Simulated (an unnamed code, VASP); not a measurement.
Zn: VASP beside the unnamed code

```
Zn
1.0
     2.54893    0.00000    0.00000
    -1.27447    2.20744    0.00000
     0.00000    0.00000    4.86216
Zn
2
Direct
  0.33333 0.66667 0.25000
  0.66667 0.33333 0.75000
```

Alike in both runs: functional LDA; k mesh 15 × 15 × 8; occupations gaussian, width 0.1 eV; no spin polarisation.

The unnamed code relaxed the structure, and its values are those at the end. VASP's run is a single point on that final structure, the one shown.

```csv
,VASP,unnamed code
version,VASP 6.6.1,unnamed code
potentials or method,"VASP PAW LDA potentials, release 64 (Zn), cutoff 520 eV","scalar-relativistic, plane waves, PAW"
valence electrons in the cell,24,24
```

The unnamed code gave:

```
gap on the k mesh at the Fermi level (eV) : none
pressure (GPa)                            : 0.0
```

Task: What did VASP give for the same quantities?

Result: gap on the k mesh at the Fermi level (eV): none; pressure (GPa): 1.1.

LDA's correlation is that of Perdew and Zunger in VASP and of Perdew and Wang (1992) in the unnamed code. A gap of «none» marks a metal or a gap that the smearing closes.

Cost of the runs:

|  | VASP | unnamed code |
| --- | --- | --- |
| wall time | not given | 5.5 s |
| run on | 1 core | 4 threads |
| processor | Intel Xeon 6975P-C (Granite Rapids) | Arm Neoverse V2 |
| launch command | `mpirun -np 1 vasp_std > vasp.out` | `dft run input.yaml --threads 4 --pin off --max-ram 10240MiB --backend cpu --events-out ev --progress --plain --runs-dir out` |

Each run was timed once on a shared host, so it is rough. The unnamed code's time covers its whole relaxation, of 6 steps. The unnamed code was a development build. These times show the scale of the cost.
